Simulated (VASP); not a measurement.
# La4NbO3 (I-43m) in VASP: single point with PBE

Aim: the single point of La4NbO3 with PBE.

Program: VASP 6.6.1. These are calculated values, not measurements. Logs are shortened: lines on timing, memory, paths and dates and some standing lists are left out, and cuts for length are marked.

### 1 The cell of the first run

Symmetry: I-43m, No. 217, cubic system. Conventional cell: a = 6.723 Å, b = 6.723 Å, c = 6.723 Å, α = 90.00°, β = 90.00°, γ = 90.00°. La (site symmetry 3m) has 2 Nb at 2.59 to 3.24 Å and 6 O at 2.82 to 3.04 Å and 6 La at 3.40 Å within 3.5 Å. Within 3.4 Å of Nb (site symmetry -43m) lie 8 La at 2.59 to 3.24 Å and 6 O at 3.36 Å. Within 3.7 Å of O (site symmetry -42m) lie 8 La at 2.82 to 3.04 Å and 2 Nb at 3.36 Å and 4 O at 3.36 Å.

The cell was generated, and may not be a known phase.

### 2 Single point, PBE

The input, INCAR:

```
PREC     = Accurate       # precision mode
ENCUT    = 600            # plane-wave cutoff, eV
EDIFF    = 1E-6           # SCF threshold, eV
ISMEAR   = 0              # smearing method
SIGMA    = 0.2            # smearing width, eV
LREAL    = False          # projectors in reciprocal space
LASPH    = True           # aspherical terms in the spheres
NELM     = 200            # most SCF steps
ALGO     = Normal         # electronic algorithm
ISIF     = 2              # what is computed and relaxed
LWAVE    = False          # write WAVECAR
LCHARG   = False          # write CHGCAR
GGA      = PE             # functional
NBANDS   = 48             # bands
GGA_COMPAT= False        
LMAXMIX  = 6              # l up to which the mixer works
```

The input, KPOINTS:

```
regular mesh
0
Gamma
  3 3 3
```

The input, POSCAR:

```
La4NbO3
1.0
   -3.3617467832      3.3617467832      3.3617467832
    3.3617467832     -3.3617467832      3.3617467832
    3.3617467832      3.3617467832     -3.3617467832
La Nb O
4 1 3
Direct
    0.4441460260      0.0000000000      0.0000000000
    0.0000000000      0.4441460260      0.0000000000
    0.0000000000      0.0000000000      0.4441460260
    0.5558539740      0.5558539740      0.5558539740
    0.0000000000      0.0000000000      0.0000000000
    0.0000000000      0.5000000000      0.5000000000
    0.5000000000      0.0000000000      0.5000000000
    0.5000000000      0.5000000000      0.0000000000
```

Potentials or basis: VASP PAW PBE potentials, release 64 (La, Nb_sv, O).

The run is started by

```sh
cat potpaw_PBE.64/La/POTCAR potpaw_PBE.64/Nb_sv/POTCAR potpaw_PBE.64/O/POTCAR > POTCAR
mpirun -np 1 vasp_std > vasp.out
```

OUTCAR:

```text
PREC = Accurate
   ENCUT = 600
   EDIFF = 1E-6
   ISMEAR = 0
   LREAL = False
   LASPH = True
   NELM = 200
   ISIF = 2
   GGA = PE

 ion  position               nearest neighbor table
   1  0.444  0.000  0.000-   5 2.59   7 2.82   8 2.82   6 2.82   5 3.24   3 3.40   2 3.40   4 3.40
                             3 3.40   2 3.40   4 3.40
   2  0.000  0.444  0.000-   5 2.59   6 2.82   8 2.82   7 2.82   5 3.24   1 3.40   3 3.40   4 3.40
                             3 3.40   1 3.40   4 3.40
   3  0.000  0.000  0.444-   5 2.59   6 2.82   7 2.82   8 2.82   5 3.24   1 3.40   2 3.40   4 3.40
                             2 3.40   1 3.40   4 3.40
   4  0.556  0.556  0.556-   5 2.59   6 2.82   7 2.82   8 2.82   5 3.24   3 3.40   1 3.40   1 3.40
                             2 3.40   3 3.40   2 3.40
   5  0.000  0.000  0.000-   1 2.59   2 2.59   3 2.59   4 2.59   4 3.24   3 3.24   2 3.24   1 3.24

   6  0.000  0.500  0.500-   4 2.82   2 2.82   3 2.82   1 2.82
   7  0.500  0.000  0.500-   4 2.82   1 2.82   3 2.82   2 2.82
   8  0.500  0.500  0.000-   3 2.82   1 2.82   2 2.82   4 2.82

  LATTYP: Found a body centered cubic cell.
 ALAT       =     6.7234935664

  Lattice vectors:

 A1 = (  -3.3617467832,   3.3617467832,   3.3617467832)
 A2 = (   3.3617467832,  -3.3617467832,   3.3617467832)
 A3 = (   3.3617467832,   3.3617467832,  -3.3617467832)

Analysis of symmetry for initial positions (statically):
=====================================================================
 Subroutine PRICEL returns:
 Original cell was already a primitive cell.

 Routine SETGRP: Setting up the symmetry group for a
 body centered cubic supercell.

 Subroutine GETGRP returns: Found 24 space group operations
 (whereof 24 operations were pure point group operations)
 out of a pool of 48 trial point group operations.

The static configuration has the point symmetry T_d .

Analysis of symmetry for dynamics (positions and initial velocities):
=====================================================================
 Subroutine PRICEL returns:
 Original cell was already a primitive cell.

 Routine SETGRP: Setting up the symmetry group for a
 body centered cubic supercell.

 Subroutine GETGRP returns: Found 24 space group operations
 (whereof 24 operations were pure point group operations)
 out of a pool of 48 trial point group operations.

The dynamic configuration has the point symmetry T_d .

 Subroutine INISYM returns: Found 24 space group operations
 (whereof 24 operations are pure point group operations),
 and found     1 'primitive' translations

----------------------------------------------------------------------------------------

                                     Primitive cell

  volume of cell :     151.9690

  direct lattice vectors                    reciprocal lattice vectors
    -3.361746783  3.361746783  3.361746783     0.000000000  0.148732202  0.148732202
     3.361746783 -3.361746783  3.361746783     0.148732202  0.000000000  0.148732202
     3.361746783  3.361746783 -3.361746783     0.148732202  0.148732202  0.000000000

  length of vectors
     5.822716231  5.822716231  5.822716231     0.210339097  0.210339097  0.210339097

  position of ions in fractional coordinates (direct lattice)
     0.444146026  0.000000000  0.000000000
     0.000000000  0.444146026  0.000000000
     0.000000000  0.000000000  0.444146026
     0.555853974  0.555853974  0.555853974
     0.000000000  0.000000000  0.000000000
     0.000000000  0.500000000  0.500000000
     0.500000000  0.000000000  0.500000000
     0.500000000  0.500000000  0.000000000

  ion indices of the primitive-cell ions
   primitive index   ion index
                 1           1
                 2           2
                 3           3
                 4           4
                 5           5
                 6           6
                 7           7
                 8           8

----------------------------------------------------------------------------------------

 KPOINTS: regular mesh

Automatic generation of k-mesh.
 Grid dimensions read from file:
 generate k-points for:    3    3    3

 Generating k-lattice:

  Cartesian coordinates                     Fractional coordinates (reciprocal lattice)
     0.000000000  0.049577401  0.049577401     0.333333333  0.000000000  0.000000000
     0.049577401  0.000000000  0.049577401     0.000000000  0.333333333  0.000000000
     0.049577401  0.049577401  0.000000000     0.000000000  0.000000000  0.333333333

  Length of vectors
     0.070113032  0.070113032  0.070113032

  Shift w.r.t. Gamma in fractional coordinates (k-lattice)
     0.000000000  0.000000000  0.000000000

 Subroutine IBZKPT returns following result:
 ===========================================

 Found      4 irreducible k-points:

 Following reciprocal coordinates:
            Coordinates               Weight
  0.000000  0.000000  0.000000      1.000000
  0.333333  0.000000  0.000000     12.000000
  0.333333  0.333333  0.000000      8.000000
 -0.333333  0.333333  0.333333      6.000000
   k-points           NKPTS =      4   k-points in BZ     NKDIM =      4   number of bands    NBANDS=     48
   number of dos      NEDOS =    301   number of ions     NIONS =      8
   total plane-waves  NPLWV = 110592
   dimension x,y,z NGX =    48 NGY =   48 NGZ =   48
   dimension x,y,z NGXF=    96 NGYF=   96 NGZF=   96
   ions per type =               4   1   3
   NGX,Y,Z   is equivalent  to a cutoff of  13.70, 13.70, 13.70 a.u.
   NGXF,Y,Z  is equivalent  to a cutoff of  27.41, 27.41, 27.41 a.u.
 SYSTEM =  unknown system
   PREC   = accura    normal or accurate (medium, high low for compatibility)
   ISTART =      0    job   : 0-new  1-cont  2-samecut
   ICHARG =      2    charge: 1-file 2-atom 10-const
   ISPIN  =      1    spin polarized calculation?
   LNONCOLLINEAR =      F non collinear calculations
   LSORBIT =      F    spin-orbit coupling
   LASPH  =      T    aspherical Exc in radial PAW
   ENCUT  =  600.0 eV  44.10 Ry    6.64 a.u.  11.63 11.63 11.63*2*pi/ulx,y,z
   NELM   =    200;   NELMIN=  2; NELMDL= -5     # of ELM steps
   EDIFF  = 0.1E-05   stopping-criterion for ELM
   LREAL  =      F    real-space projection
   EDIFFG = 0.1E-04   stopping-criterion for IOM
   NSW    =      0    number of steps for IOM
   IBRION =     -1    ionic relax: 0-MD 1-quasi-New 2-CG
   NFREE  =      0    steps in history (QN), initial steepest desc. (CG)
   ISIF   =      2    stress and relaxation
   ISYM   =      2    0-nonsym 1-usesym 2-fastsym
   POTIM  = 0.5000    time-step for ionic-motion
   TEBEG  =    0.0;   TEEND  =   0.0 temperature during run
   PSTRESS=    0.0 pullay stress
   NELECT =      75.0000    total number of electrons
   NUPDOWN=      -1.0000    fix difference up-down
   EMIN   =  10.00;   EMAX   =-10.00  energy-range for DOS
   EFERMI =   0.00;   METHOD = LEGACY
   ISMEAR =     0;   SIGMA  =   0.20  broadening in eV -4-tet -1-fermi 0-gaus
   EFERMI_NEDOS =   21; number of points for ismear=-14 and -15
   IALGO  =     38    algorithm
   IMIX   =      4    mixing-type and parameters
     AMIX     =   0.40;   BMIX     =  1.00
     AMIX_MAG =   1.60;   BMIX_MAG =  1.00
  volume/ion in A,a.u.               =      19.00       128.19
  Fermi-wavevector in a.u.,A,eV,Ry     =   1.293730  2.444795 22.772572  1.673737
  Thomas-Fermi vector in A             =   2.425357
   LORBIT       =      0    0 simple, 1 ext, 2 COOP (PROOUT), +10 PAW based schemes
   GGA     = PE    functional components
   LHFCALC =     F    Hartree Fock is set to
   AEXX    =    0.0000 exact exchange contribution
   IVDW    =     0    specifies the selected vdW correction
   LEPSILON=     F    determine dielectric tensor
   LRPA    =     F    only Hartree local field effects (RPA)
 non-spin polarized calculation
 Gauss-broadening in eV      SIGMA  =   0.20
  energy-cutoff  :      600.00
  volume of cell :      151.97
 maximum number of plane-waves:      5089
 NGX is ok and might be reduce to    48
   NGX = 23   NGY = 23   NGZ = 23

 number of electron      74.9999993 magnetization

 Free energy of the ion-electron system (eV)
  ---------------------------------------------------
  ext. energy  EPLUGINS =         0.00000000
  ---------------------------------------------------
  free energy    TOTEN  =       -54.34974458 eV

  energy without entropy =      -54.32166102  energy(sigma->0) =      -54.33570280

 E-fermi :  10.1686     XC(G=0): -10.9825

 val. band max:       10.1308916084   @ k =   0.0000   0.0000   0.0000
 cond. band min:      10.4973751726   @ k =  -0.3333   0.3333   0.3333
 fundamental gap:      0.3664835642
 Fermi energy:        10.1686044212

 k-point     1 :       0.0000    0.0000    0.0000
  band No.  band energies     occupation
      1     -43.4419      2.00000
      2     -22.7892      2.00000
      3     -22.4976      2.00000
      4     -22.4976      2.00000
      5     -22.4976      2.00000
      6     -19.7975      2.00000
[... 40 lines left out ...]
     47      12.2288      0.00000
     48      12.2366      0.00000

 k-point     2 :       0.3333    0.0000    0.0000
  band No.  band energies     occupation
      1     -43.4418      2.00000
      2     -22.7688      2.00000
      3     -22.6047      2.00000
      4     -22.5012      2.00000
      5     -22.4784      2.00000
      6     -19.7977      2.00000
[... 40 lines left out ...]
     47      12.1181      0.00000
     48      12.1378      0.00000

 k-point     3 :       0.3333    0.3333    0.0000
  band No.  band energies     occupation
      1     -43.4418      2.00000
      2     -22.6860      2.00000
      3     -22.6860      2.00000
      4     -22.6021      2.00000
      5     -22.4137      2.00000
      6     -19.7737      2.00000
[... 40 lines left out ...]
     47      11.9983      0.00000
     48      12.2057      0.00000

 k-point     4 :      -0.3333    0.3333    0.3333
  band No.  band energies     occupation
      1     -43.4418      2.00000
      2     -22.7551      2.00000
      3     -22.6806      2.00000
      4     -22.6806      2.00000
      5     -22.2885      2.00000
      6     -19.7133      2.00000
[... 40 lines left out ...]
     47      12.1760      0.00000
     48      12.2562      0.00000

------------------------ aborting loop because EDIFF is reached ----------------------------------------

  FORCE on cell =-STRESS in cart. coord.  units (eV):
  Direction    XX          YY          ZZ          XY          YZ          ZX
  --------------------------------------------------------------------------------------
  -------------------------------------------------------------------------------------
  Total       -0.7146727     -0.7146727     -0.7146727     -0.0000000     -0.0000000      0.0000000
  in kB       -7.5346453     -7.5346453     -7.5346453     -0.0000000     -0.0000000      0.0000000
  external PRESSURE =      -7.5346453 kB  Pullay stress =       0.0000000 kB

 VOLUME and BASIS-vectors are now :
 -----------------------------------------------------------------------------
  energy-cutoff  :      600.00
  volume of cell :      151.97
      direct lattice vectors                 reciprocal lattice vectors
    -3.361746783  3.361746783  3.361746783     0.000000000  0.148732202  0.148732202
     3.361746783 -3.361746783  3.361746783     0.148732202  0.000000000  0.148732202
     3.361746783  3.361746783 -3.361746783     0.148732202  0.148732202  0.000000000

 POSITION                                       TOTAL-FORCE (eV/Angst)
 -----------------------------------------------------------------------------------
     -1.49311      1.49311      1.49311         0.033629     -0.033629     -0.033629
      1.49311     -1.49311      1.49311        -0.033629      0.033629     -0.033629
      1.49311      1.49311     -1.49311        -0.033629     -0.033629      0.033629
      1.86864      1.86864      1.86864         0.033629      0.033629      0.033629
      0.00000      0.00000      0.00000         0.000000     -0.000000     -0.000000
      3.36175      0.00000      0.00000         0.000000     -0.000000     -0.000000
      0.00000      3.36175      0.00000         0.000000      0.000000     -0.000000
      0.00000      0.00000      3.36175         0.000000     -0.000000     -0.000000
 -----------------------------------------------------------------------------------
    total drift:                               -0.000000     -0.000000     -0.000000

  FREE ENERGIE OF THE ION-ELECTRON SYSTEM (eV)
  ---------------------------------------------------
  free  energy   TOTEN  =       -54.3497445797 eV

  energy  without entropy=      -54.3216610176  energy(sigma->0) =      -54.33570280
```

Run time: 3.3 min. Hardware: 1 thread of Intel Xeon 8481C, shared host; peak memory 0.34 GiB.

What came out:

```yaml
Free_energy: -54.3497 eV
Pressure: -0.8 GPa
Largest_force: 0.058 eV/Å
Band_gap_on_the_k_mesh: zero (an odd number of electrons rules out a gap without spin polarisation)
```

Forces on the atoms (eV/Å):
```
La   0.034 -0.034 -0.034
La  -0.034  0.034 -0.034
La  -0.034 -0.034  0.034
La   0.034  0.034  0.034
Nb   0.000  0.000  0.000
O    0.000  0.000  0.000
O    0.000  0.000  0.000
O    0.000  0.000  0.000
```

Levels at points of the mesh, in eV from the Fermi level:
```
           k point  band 35  band 36  band 37  band 38  band 39  band 40
(0.00, 0.00, 0.00)    -2.34    -1.73    -1.73    -1.73    -0.04    -0.04
```

Caveat: the k points lie up to 0.44 Å⁻¹ apart, too coarse for converged energies and pressures of a metal; spin-orbit coupling is left out, which moves the levels of the heavy elements.

The gap in the log of VASP goes by the Fermi energy; the results here count the filled bands.